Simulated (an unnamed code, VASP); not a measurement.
Al15Ni16: VASP beside the unnamed code

```
CELL_PARAMETERS angstrom
0.00000 5.78365 5.78365
5.78365 0.00000 5.78365
5.78365 5.78365 0.00000
ATOMIC_POSITIONS crystal
Al 0.11392 0.13522 0.13384
Al 0.25375 0.50147 0.49872
Al 0.12433 0.12703 0.62486
Al 0.37489 0.37457 0.87064
Al 0.12417 0.62519 0.12770
Al 0.37518 0.87038 0.37410
Al 0.38288 0.86631 0.86496
Al 0.62475 0.12489 0.12466
Al 0.88612 0.36524 0.36553
Al 0.61994 0.12949 0.62561
Al 0.87605 0.37528 0.87315
Al 0.61953 0.62606 0.12975
Al 0.87690 0.87247 0.37496
Al 0.61679 0.63457 0.63494
Al 0.87415 0.87550 0.87527
Ni 0.99560 0.00041 0.99971
Ni 0.25363 0.25497 0.25475
Ni 0.00622 0.98371 0.50267
Ni 0.24619 0.21644 0.78372
Ni 0.00539 0.50356 0.98450
Ni 0.24660 0.78623 0.21394
Ni 0.96822 0.49914 0.50099
Ni 0.24751 0.74234 0.74208
Ni 0.50054 0.00064 0.99953
Ni 0.73156 0.25811 0.25790
Ni 0.49329 0.01551 0.49665
Ni 0.75047 0.24724 0.75291
Ni 0.49243 0.49747 0.01646
Ni 0.75065 0.75240 0.24780
Ni 0.53870 0.49959 0.50057
Ni 0.76328 0.74539 0.74518
```

Alike in both runs: task single point; functional PBE; k mesh 4 × 4 × 4; occupations methfessel-paxton of order 1, width 0.1 eV; no spin polarisation.

```csv
,VASP,unnamed code
version,VASP 6.6.1,unnamed code
potentials or method,"VASP PAW PBE potentials, release 64 (Al, Ni)",plane-wave PAW DFT
plane-wave cutoff (eV),520,420
valence electrons in the cell,205,333
```

The unnamed code gave:

```
rms of the force components (eV/Å) : 0.073
```

**Question.** What did VASP give for the same quantities?

**Answer.** rms of the force components (eV/Å): 0.074.

VASP's potentials hold 205 valence electrons a cell and the unnamed code's 333, so a difference there can come from the potentials and not from the codes.

How long it took:

|  | VASP | unnamed code |
| --- | --- | --- |
| wall time | not given | 9.3 s |
| run on | 1 MPI rank | 2 threads |
| processor | AMD EPYC 7R13 (Zen 3) | AMD EPYC 7R13 (Zen 3) |
| GPUs | 1 NVIDIA H100 GPU | 1 NVIDIA H100 GPU |
| launch command | `mpirun -np 1 vasp_std > vasp.out` | not recorded |

Each run was timed once on a shared host, so it is rough. A run may also have computed things that aren't shown. The unnamed code was a development build. These times show the scale of the cost.
